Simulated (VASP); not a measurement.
Here is a VASP 6.6.1 calculation.

INCAR

```
SYSTEM = PtSO
  PREC = Accurate
  ENCUT = 600
  EDIFF = 1E-7
  ISMEAR = 0
  SIGMA = 0.01
  LREAL = .FALSE.
  LASPH = .TRUE.
  NELM = 100
  ALGO = Normal
  ISIF = 3
  LWAVE = .FALSE.
  LCHARG = .FALSE.
  GGA = PE
  IBRION = 2
  NSW = 80
  EDIFFG = -0.001
```

Contents of KPOINTS:

```
Automatic mesh
0
G
  9 9 6
  0 0 0
```

File POSCAR:

```
PtSO
1.0
    3.3772675703      0.0000000000      0.0000000000
   -1.6886337851      2.9247995113      0.0000000000
    0.0000000000      0.0000000000      4.8740203307
Pt S O
1 1 1
Direct
    0.3333333333      0.6666666667     -0.0140292139
    0.6666666667      0.3333333333      0.2318159692
    0.0000000000      0.0000000000      0.7822132447
```

Potentials or basis: VASP PAW PBE potentials, release 64 (Pt, S, O).

Launch:

```bash
$ cat potpaw_PBE.64/Pt/POTCAR potpaw_PBE.64/S/POTCAR potpaw_PBE.64/O/POTCAR > POTCAR
$ mpirun -np 1 vasp_std > vasp.out
```

Problem. Estimate the relaxed cell.

Solution. a = 3.376 Å, b = 3.376 Å, c = 4.827 Å, α = 90.00°, β = 90.00°, γ = 120.00°.

Problem. Predict the space group after relaxing (to 0.05 Å).

Solution. P3m1 (No. 156).

Problem. Estimate the band gap on the k mesh.

Solution. 0.91 eV, indirect (least direct gap 1.50 eV).

Final structure:
```
CELL_PARAMETERS angstrom
3.37569 0.00000 0.00000
-1.68784 2.92343 0.00000
0.00000 0.00000 4.82746
ATOMIC_POSITIONS crystal
Pt 0.33333 0.66667 0.98603
S 0.66667 0.33333 0.23407
O 0.00000 0.00000 0.77990
```

Caveat: spin-orbit coupling is left out, which moves the levels of the heavy elements. A k mesh can miss the band edges.

The PBE cell relaxation behind this (3 atoms in its input) needed 8.6 min of wall time on one MPI rank of Intel Xeon Platinum 8259CL (Skylake/Cascade Lake). The host was shared with other jobs.
